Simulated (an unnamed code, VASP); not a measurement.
## Two plane-wave programs on Zr

Contents of INCAR:

```
ALGO = Normal
EDIFF = 1E-7
EDIFFG = -0.002
ENCUT = 600
GGA = PS
IBRION = 2
ISIF = 3
ISMEAR = -1
LASPH = True
LCHARG = False
LREAL = False
LWAVE = False
NELM = 80
NSW = 100
PREC = Accurate
SIGMA = 0.08
```

File KPOINTS:

```
k-points
0
Gamma
  18 18 10
```

Contents of POSCAR:

```
Zr
1.0
    3.2320000000      0.0000000000      0.0000000000
   -1.6160000000      2.7989941050      0.0000000000
    0.0000000000      0.0000000000      5.1470000000
Zr
2
Direct
    0.3333333333      0.6666666667      0.2500000000
    0.6666666667      0.3333333333      0.7500000000
```

Input for the unnamed code:

```yaml
crystal:
  lattice:
    - [3.23199999999, 0.0, 0.0]
    - [-1.61599999999, 2.79899410502, 0.0]
    - [0.0, 0.0, 5.147]
  atoms:
    - { symbol: Zr, position: [0.333333333333, 0.666666666667, 0.25] }
    - { symbol: Zr, position: [0.666666666667, 0.333333333333, 0.75] }
kpoints:
  mp_grid: { grid: [18, 18, 10] }
scf:
  occupations: { method: fermi_dirac, width: 0.08 }
hamiltonian:
  xc: pbesol
  pseudopotentials: { kind: paw }
relax:
  f_tol: 0.002
  max_steps: 80
  cell: {}
output:
  forces: true
  stress: true
  write_density: true
  write_potential: true
  elf: true
  volumetric_format: npy
```

Alike in both runs: task relaxation of cell and atoms; functional PBEsol; k mesh 18 × 18 × 10; occupations fermi-dirac, width 0.08 eV; no spin polarisation.

|  | VASP | unnamed code |
| --- | --- | --- |
| version | VASP 6.6.1 | unnamed code |
| potentials or method | VASP PAW PBE potentials, release 64 (Zr_sv) | PAW with the unnamed code's default frozen-core files, scalar-relativistic |
| plane-wave cutoff (eV) | 600 | 420 |
| valence electrons in the cell | 24 | 24 |

VASP gave:

- relaxed volume (Å³/atom): 22.48
- relaxed length of the cell vector where the two differ most in proportion (Å): 3.185

Q: Estimate the unnamed code's values.

A: Relaxed volume (Å³/atom): 22.47; relaxed length of the cell vector where the two differ most in proportion (Å): 3.184.

VASP's potentials were made for PBE, not for PBEsol.

How long it took:

- unnamed code: 31 s of wall time on 1 thread of an Intel Xeon Platinum 8488C (Sapphire Rapids), started by `dft run input.yaml --threads 1 --pin off --max-ram 3072MiB --backend cpu --events-out ev --progress --plain --runs-dir out`.

Each time is that of a single run on a host shared with other jobs, which can slow it. The unnamed code's time covers its whole relaxation, of 6 steps. The unnamed code was a development build.
